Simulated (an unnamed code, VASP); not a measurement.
## TaN in VASP and in the unnamed code

```xyz
2
Lattice="0.0000 2.2612 2.1743 2.2612 0.0000 2.1743 2.2612 2.2612 0.0000" Properties=species:S:1:pos:R:3 pbc="T T T"
Ta    2.2711    2.2612    2.1743
N    -0.1274    0.0000    0.0000
```

Change from the starting cell: mode 4 frozen in at -0.122 Å, equal normal strain along x and y +0.0400.

Alike in both runs: task single point; functional LDA; k mesh 18 × 18 × 18; occupations gaussian, width 0.15 eV; no spin polarisation.

```csv
,VASP,unnamed code
version,VASP 6.6.1,unnamed code
potentials or method,"VASP PAW LDA potentials, release 64 (Ta_sv_GW, N)","scalar-relativistic, plane waves, PAW"
plane-wave cutoff (eV),700,520
valence electrons in the cell,18,18
```

VASP gave:

- gap on the k mesh at the Fermi level (eV): none
- pressure (GPa): -20.6
- traceless stress, the component that is largest in VASP (GPa): 10.26
- rms of the force components (eV/Å): 0.367

**Question.** Estimate the unnamed code's values.

**Answer.** gap on the k mesh at the Fermi level (eV): none; pressure (GPa): -21.3; traceless stress, the component that is largest in VASP (GPa): 10.09; rms of the force components (eV/Å): 0.356.

LDA's correlation is that of Perdew and Zunger in VASP and of Perdew and Wang (1992) in the unnamed code. Atom by atom the forces differ by 0.011 eV/Å (rms over components). A gap of «none» marks a metal or a gap that the smearing closes.

Neither program's run includes spin-orbit coupling.

Cost of the runs:

- unnamed code: 12 s of wall time on 1 thread of an Intel Xeon 6975P-C (Granite Rapids), started by `dft run input.yaml --threads 1 --pin off --max-ram 2048MiB --backend cpu --events-out ev --progress --plain --runs-dir out`.

Each run was timed once on a host shared with other jobs, which can slow it. A run may also have computed things that aren't shown. The unnamed code was a development build.
